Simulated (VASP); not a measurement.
Crystal: BP.

```
B P
1.0
     2.70805    0.00000    0.00000
     0.00000    2.70805    0.00000
     0.00000    0.00000    2.70805
B P
1 1
Cartesian
  0.0000 0.0000 0.0000
  1.3540 1.3540 1.3540
```

Program: VASP 6.6.1. Alike in all runs: task single point; potentials or basis VASP PAW PBE potentials, release 64 (B, P); no spin polarisation; cell as given.

Task: Order these runs on this cell by their pressure, lowest first.
A. level PBE-based screened hybrid with 40 % exact exchange; k mesh 4 × 4 × 4; cutoff (eV) 420; smearing fermi-dirac 0.02 eV; grid for exact exchange (PRECFOCK) Normal; share of exact exchange 0.4; screening parameter 0.1 1/Å
B. level HSE06; k mesh 4 × 4 × 4; cutoff (eV) 420; smearing fermi-dirac 0.02 eV; grid for exact exchange (PRECFOCK) Normal; share of exact exchange 0.25; screening parameter 0.2079 1/Å
C. level r2SCAN; k mesh 6 × 6 × 6; cutoff (eV) 550; smearing tetrahedron
D. level PBE-based screened hybrid with 75 % exact exchange; k mesh 4 × 4 × 4; cutoff (eV) 420; smearing fermi-dirac 0.02 eV; grid for exact exchange (PRECFOCK) Normal; share of exact exchange 0.75; screening parameter 0.2078 1/Å

Result: D (-12.8 GPa), A (-9.2 GPa), B (-6.1 GPa), C (1.9 GPa).

Caveats: all runs use coarse meshes; the structure was generated, so it needn't be the stable form of BP; the PAW data sets were made with another functional, which shifts forces and pressure a little; tetrahedron occupations give inexact forces and stress in metals (at least some runs).

Run times: 4 timed runs behind this (inputs of 2 atoms) took 20 s to 3.9 min of wall time each, on one MPI rank of AMD EPYC 7R13 (Zen 3). Among them: r2SCAN single point, 20 s; HSE06 single point, 30 s. Launch command: `mpirun -np 1 vasp_std > vasp.out`. This isn't a like-for-like benchmark. The hosts were shared with other jobs.
